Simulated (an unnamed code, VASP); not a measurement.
**One calculation of NaIr2, two programs**

File INCAR:

```
SYSTEM = NaIr2
PREC = Accurate
ENCUT = 520
EDIFF = 1E-6
ISMEAR = 0
SIGMA = 0.1
LREAL = .False.
LASPH = .True.
NELM = 80
ALGO = Normal
ISIF = 2
LWAVE = .False.
LCHARG = .False.
GGA = PE
NBANDS = 34
```

The input KPOINTS:

```
regular mesh
0
Gamma
  4 4 6
  0 0 0
```

File POSCAR:

```
NaIr2
1.0
    5.3938791560      0.0000000000      0.0000000000
    0.0000000000      5.3938791560      0.0000000000
    0.0000000000      0.0000000000      3.4742029653
Na Ir
2 4
Direct
    0.0000000000      0.0000000000      0.0000000000
    0.5000000000      0.5000000000      0.5000000000
    0.3060000000      0.3060000000      0.0000000000
    0.1940000000      0.8060000000      0.5000000000
    0.6940000000      0.6940000000      0.0000000000
    0.8060000000      0.1940000000      0.5000000000
```

Input for the unnamed code:

```yaml
crystal:
  lattice:
    - [5.393879156, 0.0, 0.0]
    - [0.0, 5.393879156, 0.0]
    - [0.0, 0.0, 3.4742029653]
  atoms:
    - { symbol: Na, position: [0.0, 0.0, 0.0] }
    - { symbol: Na, position: [0.5, 0.5, 0.5] }
    - { symbol: Ir, position: [0.306, 0.306, 0.0] }
    - { symbol: Ir, position: [0.194, 0.806, 0.5] }
    - { symbol: Ir, position: [0.694, 0.694, 0.0] }
    - { symbol: Ir, position: [0.806, 0.194, 0.5] }
basis:
  ecutwfc: 420
kpoints:
  mp_grid: { grid: [4, 4, 6] }
hamiltonian:
  xc: pbe
scf:
  occupations: { method: gaussian, width: 0.1 }
  lower_state_search: "off"
output:
  forces: true
  stress: true
  eigenvalues: true
```

Alike in both runs: task single point; functional PBE; k mesh 4 × 4 × 6; occupations gaussian, width 0.1 eV; no spin polarisation.

```csv
,VASP,unnamed code
version,VASP 6.6.1,unnamed code
potentials or method,"VASP PAW PBE potentials, release 64 (Na_pv, Ir)","scalar-relativistic, plane waves, PAW"
plane-wave cutoff (eV),520,420
valence electrons in the cell,50,86
```

|  | VASP | unnamed code | unnamed code less VASP |
| --- | --- | --- | --- |
| gap on the k mesh at the Fermi level (eV) | none | none | - |
| pressure (GPa) | 16.7 | 16.2 | -0.52 |
| traceless stress, the component that is largest in VASP (GPa) | 12.12 | 12.06 | -0.056 |
| rms of the force components (eV/Å) | 0.758 | 0.744 | -0.0142 |

Atom by atom the forces differ by 0.014 eV/Å (rms over components). A gap of «none» marks a metal or a gap that the smearing closes. VASP's potentials hold 50 valence electrons a cell and the unnamed code's 86, so a difference there can come from the potentials and not from the codes.

Neither program's run includes spin-orbit coupling.

Cost of the runs:

- unnamed code: 2.9 s of wall time on 1 thread of an Intel Xeon 6975P-C (Granite Rapids), started by `dft run input.yaml --threads 1 --pin off --max-ram 2560MiB --backend cpu --events-out ev --progress --plain --runs-dir out`.

Each time is that of a single run on a host shared with other jobs, which can slow it. A run may also have computed things that aren't shown. The unnamed code was a development build. These times show the scale of the cost.
